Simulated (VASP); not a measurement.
# BN (P6_3/mmc) in VASP: further runs

BN is run at these levels: r2SCAN; tasks: single point.

Everything below comes from runs of VASP 6.6.1. Logs are shortened: lines on timing, memory, paths and dates and some standing lists are left out, and cuts for length are marked.

### 1 The cell of the first run

It takes space group P6_3/mmc (No. 194, hexagonal). The conventional cell has a = 2.501 Å, b = 2.501 Å, c = 6.872 Å, α = 90.00°, β = 90.00°, γ = 120.00°. B (site symmetry -6m2) has 3 N at 1.44 Å within 1.9 Å. N (site symmetry -6m2) has 3 B at 1.44 Å within 1.9 Å.

### 2 Single point, r2SCAN

Contents of POSCAR:

```
BN
1.0
    2.5009401750      0.0000000000      0.0000000000
   -1.2504700875      2.1658777249      0.0000000000
    0.0000000000      0.0000000000      6.8721193630
B N
2 2
Direct
    0.3333333333      0.6666666667      0.2500000000
    0.6666666667      0.3333333333      0.7500000000
    0.3333333333      0.6666666667      0.7500000000
    0.6666666667      0.3333333333      0.2500000000
```

Contents of INCAR.step1:

```
PREC = Accurate
ENCUT = 660
ISMEAR = -1
SIGMA = 0.08
LREAL = F
LASPH = T
NELM = 120
NBANDS = 16
GGA = PE
ALGO = Normal
EDIFF = 1E-5
LWAVE = T
LCHARG = F
GGA_COMPAT = F
```

Contents of INCAR.step2:

```
PREC = Accurate
ENCUT = 660
EDIFF = 1E-6
ISMEAR = -1
SIGMA = 0.08
LREAL = F
LASPH = T
NELM = 120
ALGO = Normal
ISIF = 2
LWAVE = F
LCHARG = T
METAGGA = R2SCAN
LMIXTAU = T
LELF = T
LVHAR = T
NBANDS = 16
ISTART = 1
GGA_COMPAT = F
```

Contents of KPOINTS:

```
Automatic mesh
0
Gamma
  16 16 6
```

Potentials or basis: VASP PAW PBE potentials, release 64 (B, N).

Run with:

```sh
cat potpaw_PBE.64/B/POTCAR potpaw_PBE.64/N/POTCAR > POTCAR
cp INCAR.step1 INCAR
mpirun -np 1 vasp_std > vasp.out
cp INCAR.step2 INCAR
mpirun -np 1 vasp_std > vasp.out
```

OUTCAR:

```text
PREC = Accurate
   ENCUT = 660
   EDIFF = 1E-6
   ISMEAR = -1
   LREAL = F
   LASPH = T
   NELM = 120
   ISIF = 2
   METAGGA = R2SCAN
   ISTART = 1

 ion  position               nearest neighbor table
   1  0.333  0.667  0.250-   4 1.44   4 1.44   4 1.44
   2  0.667  0.333  0.750-   3 1.44   3 1.44   3 1.44
   3  0.333  0.667  0.750-   2 1.44   2 1.44   2 1.44
   4  0.667  0.333  0.250-   1 1.44   1 1.44   1 1.44

  LATTYP: Found a hexagonal cell.
 ALAT       =     2.5009401750
 C/A-ratio  =     2.7478143746

  Lattice vectors:

 A1 = (   2.5009401750,   0.0000000000,   0.0000000000)
 A2 = (  -1.2504700875,   2.1658777249,   0.0000000000)
 A3 = (   0.0000000000,   0.0000000000,   6.8721193630)

Analysis of symmetry for initial positions (statically):
=====================================================================
 Subroutine PRICEL returns:
 Original cell was already a primitive cell.

 Routine SETGRP: Setting up the symmetry group for a
 hexagonal supercell.

 Subroutine GETGRP returns: Found 24 space group operations
 (whereof 12 operations were pure point group operations)
 out of a pool of 24 trial point group operations.

The static configuration has the point symmetry D_3d.
 The point group associated with its full space group is D_6h.

Analysis of symmetry for dynamics (positions and initial velocities):
=====================================================================
 Subroutine PRICEL returns:
 Original cell was already a primitive cell.

 Routine SETGRP: Setting up the symmetry group for a
 hexagonal supercell.

 Subroutine GETGRP returns: Found 24 space group operations
 (whereof 12 operations were pure point group operations)
 out of a pool of 24 trial point group operations.

The dynamic configuration has the point symmetry D_3d.
 The point group associated with its full space group is D_6h.

 Subroutine INISYM returns: Found 24 space group operations
 (whereof 12 operations are pure point group operations),
 and found     1 'primitive' translations

----------------------------------------------------------------------------------------

                                     Primitive cell

  volume of cell :      37.2244

  direct lattice vectors                    reciprocal lattice vectors
     2.500940175  0.000000000  0.000000000     0.399849629  0.230853291  0.000000000
    -1.250470088  2.165877725  0.000000000     0.000000000  0.461706581  0.000000000
     0.000000000  0.000000000  6.872119363     0.000000000  0.000000000  0.145515517

[... 90 lines left out ...]
   NSW    =      0    number of steps for IOM
   IBRION =     -1    ionic relax: 0-MD 1-quasi-New 2-CG
   NFREE  =      0    steps in history (QN), initial steepest desc. (CG)
   ISIF   =      2    stress and relaxation
   ISYM   =      2    0-nonsym 1-usesym 2-fastsym
   POTIM  = 0.5000    time-step for ionic-motion
   TEBEG  =    0.0;   TEEND  =   0.0 temperature during run
   PSTRESS=    0.0 pullay stress
   NELECT =      16.0000    total number of electrons
   NUPDOWN=      -1.0000    fix difference up-down
   EMIN   =  10.00;   EMAX   =-10.00  energy-range for DOS
   EFERMI =   0.00;   METHOD = LEGACY
   ISMEAR =    -1;   SIGMA  =   0.08  broadening in eV -4-tet -1-fermi 0-gaus
   EFERMI_NEDOS =   21; number of points for ismear=-14 and -15
   IALGO  =     38    algorithm
   IMIX   =      4    mixing-type and parameters
     AMIX     =   0.40;   BMIX     =  1.00
     AMIX_MAG =   1.60;   BMIX_MAG =  1.00
  volume/ion in A,a.u.               =       9.31        62.80
  Fermi-wavevector in a.u.,A,eV,Ry     =   1.235489  2.334735 20.768379  1.526433
  Thomas-Fermi vector in A             =   2.370136
   LORBIT       =      0    0 simple, 1 ext, 2 COOP (PROOUT), +10 PAW based schemes
   METAGGA = R2SCAN    functional components
   LHFCALC =     F    Hartree Fock is set to
   AEXX    =    0.0000 exact exchange contribution
   IVDW    =     0    specifies the selected vdW correction
   LEPSILON=     F    determine dielectric tensor
   LRPA    =     F    only Hartree local field effects (RPA)
 non-spin polarized calculation
  energy-cutoff  :      660.00
  volume of cell :       37.22
 maximum number of plane-waves:      1447
 NGX is ok and might be reduce to    24

 number of electron      16.0000000 magnetization

 Free energy of the ion-electron system (eV)
  ---------------------------------------------------
  ext. energy  EPLUGINS =         0.00000000
  ---------------------------------------------------
  free energy    TOTEN  =       -38.60098945 eV

  energy without entropy =      -38.60098945  energy(sigma->0) =      -38.60098945

 E-fermi :   3.5289     XC(G=0): -10.5144

 val. band max:        1.7884096843   @ k =   0.3125   0.3125   0.0000
 cond. band min:       6.6806936539   @ k =   0.5000   0.0000   0.0000
 fundamental gap:      4.8922839696
 Fermi energy:         3.5289405270

 k-point     1 :       0.0000    0.0000    0.0000
  band No.  band energies     occupation
      1     -17.0299      2.00000
      2     -16.8078      2.00000
      3      -4.4965      2.00000
      4      -2.6472      2.00000
      5       0.4054      2.00000
      6       0.4054      2.00000
[... 433 lines left out ...]
      3      -5.6143      2.00000
      4      -5.5845      2.00000
      5      -3.5261      2.00000
      6      -3.4787      2.00000
[... 8 lines left out ...]
     15      16.9996      0.00000
     16      18.9245      0.00000

 [... further k-points ...]

------------------------ aborting loop because EDIFF is reached ----------------------------------------

  FORCE on cell =-STRESS in cart. coord.  units (eV):
  Direction    XX          YY          ZZ          XY          YZ          ZX
  --------------------------------------------------------------------------------------
  -------------------------------------------------------------------------------------
  Total        0.1601407      0.1601407     -0.0298069      0.0000000      0.0000000      0.0000000
  in kB        6.8926213      6.8926213     -1.2829214      0.0000000      0.0000000      0.0000000
  external PRESSURE =       4.1674404 kB  Pullay stress =       0.0000000 kB

 VOLUME and BASIS-vectors are now :
 -----------------------------------------------------------------------------
  energy-cutoff  :      660.00
  volume of cell :       37.22
      direct lattice vectors                 reciprocal lattice vectors
     2.500940175  0.000000000  0.000000000     0.399849629  0.230853291  0.000000000
    -1.250470088  2.165877725  0.000000000     0.000000000  0.461706581  0.000000000
     0.000000000  0.000000000  6.872119363     0.000000000  0.000000000  0.145515517

 POSITION                                       TOTAL-FORCE (eV/Angst)
 -----------------------------------------------------------------------------------
     -0.00000      1.44392      1.71803        -0.000000      0.000000      0.000000
      1.25047      0.72196      5.15409         0.000000     -0.000000      0.000000
     -0.00000      1.44392      5.15409        -0.000000      0.000000      0.000000
      1.25047      0.72196      1.71803         0.000000     -0.000000      0.000000
 -----------------------------------------------------------------------------------
    total drift:                               -0.000000      0.000000     -0.000000

  FREE ENERGIE OF THE ION-ELECTRON SYSTEM (eV)
  ---------------------------------------------------
  free  energy   TOTEN  =       -38.6009894485 eV

  energy  without entropy=      -38.6009894485  energy(sigma->0) =      -38.60098945
```

OSZICAR.step1:

```text
N       E                     dE             d eps       ncg     rms          rms(c)
DAV:   1     0.653468566385E+02    0.65347E+02   -0.90683E+03  3840   0.111E+03
DAV:   2    -0.345492876366E+02   -0.99896E+02   -0.90292E+02  5248   0.265E+02
DAV:   3    -0.387875651673E+02   -0.42383E+01   -0.42169E+01  5200   0.551E+01
DAV:   4    -0.388178872148E+02   -0.30322E-01   -0.30317E-01  4600   0.479E+00
DAV:   5    -0.388181784568E+02   -0.29124E-03   -0.29124E-03  5152   0.451E-01    0.113E+01
DAV:   6    -0.355508289948E+02    0.32673E+01   -0.53179E+00  5112   0.194E+01    0.501E+00
DAV:   7    -0.352649226324E+02    0.28591E+00   -0.59473E-01  5264   0.579E+00    0.316E+00
DAV:   8    -0.351866535131E+02    0.78269E-01   -0.25227E-01  5024   0.342E+00    0.508E-01
DAV:   9    -0.351810344113E+02    0.56191E-02   -0.17773E-02  4344   0.117E+00    0.201E-01
DAV:  10    -0.351821198420E+02   -0.10854E-02   -0.14432E-03  4520   0.288E-01    0.378E-02
DAV:  11    -0.351822411793E+02   -0.12134E-03   -0.12451E-04  4712   0.962E-02    0.275E-02
DAV:  12    -0.351822506755E+02   -0.94962E-05   -0.32919E-05  4264   0.426E-02
   1 F= -.35182251E+02 E0= -.35182251E+02  d E =-.771833E-10
```

It took 5.8 min on 1 thread of Intel Xeon 8481C, shared host; peak memory 0.24 GiB.

Results:

| Property | Result |
| --- | --- |
| Free energy | -38.6010 eV |
| Pressure | 0.4 GPa |
| Band gap on the k mesh | 4.89 eV (least direct gap 5.40 eV) |

Levels at points of the mesh, in eV from the valence-band top:
| k point | band 5 | band 6 | band 7 | band 8 | band 9 | band 10 | band 11 | band 12 |
| --- | --- | --- | --- | --- | --- | --- | --- | --- |
| (0.00, 0.00, 0.00) | -1.38 | -1.38 | -1.36 | -1.36 | 5.37 | 10.58 | 12.31 | 12.31 |
| (0.50, 0.00, 0.00) | -4.32 | -4.27 | -1.38 | -0.54 | 4.89 | 6.16 | 10.18 | 10.69 |
| (0.00, 0.00, 0.50) | -1.37 | -1.37 | -1.37 | -1.37 | 7.67 | 7.67 | 12.36 | 12.36 |
| (0.50, 0.00, 0.50) | -4.30 | -4.30 | -0.95 | -0.95 | 5.33 | 5.33 | 10.61 | 10.61 |

Caveat: the PAW data sets were made with another functional, which shifts forces and pressure a little.

### 3 Single point, r2SCAN (in-plane strain +0.02, then relaxed in part)

Contents of POSCAR:

```
BN
1.0
    2.5509589785      0.0000000000      0.0000000000
   -1.2754794892      2.2091952793      0.0000000000
    0.0000000000      0.0000000000      6.8689893259
B N
2 2
Direct
    0.3333333333      0.6666666667      0.2500000000
    0.6666666667      0.3333333333      0.7500000000
    0.3333333333      0.6666666667      0.7500000000
    0.6666666667      0.3333333333      0.2500000000
```

Contents of INCAR.step1:

```
SYSTEM = BN
PREC = Accurate
ENCUT = 660
ISMEAR = 0
SIGMA = 0.01
LREAL = .False.
LASPH = .True.
NELM = 120
NBANDS = 16
GGA = PE
ALGO = Normal
EDIFF = 1E-5
LWAVE = .True.
LCHARG = .False.
GGA_COMPAT = .False.
```

Contents of INCAR.step2:

```
SYSTEM = BN
PREC = Accurate
ENCUT = 660
EDIFF = 1E-6
ISMEAR = 0
SIGMA = 0.01
LREAL = .False.
LASPH = .True.
NELM = 120
ALGO = Normal
ISIF = 2
LWAVE = .False.
LCHARG = .True.
METAGGA = R2SCAN
LMIXTAU = .True.
LELF = .True.
LVHAR = .True.
NBANDS = 16
ISTART = 1
GGA_COMPAT = .False.
```

Contents of KPOINTS:

```
Automatic mesh
0
Gamma
  10 10 4
  0 0 0
```

Potentials or basis: VASP PAW PBE potentials, release 64 (B, N).

Run with:

```sh
cat potpaw_PBE.64/B/POTCAR potpaw_PBE.64/N/POTCAR > POTCAR
cp INCAR.step1 INCAR
mpirun -np 1 vasp_std > vasp.out
cp INCAR.step2 INCAR
mpirun -np 1 vasp_std > vasp.out
```

Run time: 3.3 min. Hardware: 1 thread of Intel Xeon 8481C, shared host; peak memory 0.19 GiB.

The run converged. Its results:

```
Free energy            : -38.5139 eV
Pressure               : -12.6 GPa
Band gap on the k mesh : 4.79 eV (least direct gap 5.24 eV)
```

Stress tensor (GPa, compression positive):
```
-18.89   0.00   0.00
  0.00 -18.89   0.00
  0.00   0.00  -0.15
```

Levels at points of the mesh, in eV from the valence-band top:
```csv
k point,band 5,band 6,band 7,band 8,band 9,band 10,band 11,band 12
"(0.00, 0.00, 0.00)",-1.44,-1.44,-1.41,-1.41,5.38,10.43,11.82,11.82
"(0.50, 0.00, 0.00)",-4.22,-4.17,-1.34,-0.47,4.79,6.03,9.63,10.04
"(0.00, 0.00, 0.50)",-1.42,-1.42,-1.42,-1.42,7.62,7.62,11.87,11.87
"(0.50, 0.00, 0.50)",-4.19,-4.19,-0.89,-0.89,5.21,5.21,9.99,9.99
```

Caveat: the cell differs from its parent crystal (in-plane strain +0.02, then relaxed in part); the stress differs along the axes, from -19 to -0 GPa; the PAW data sets were made with another functional, which shifts forces and pressure a little. A k mesh can miss the band edges.
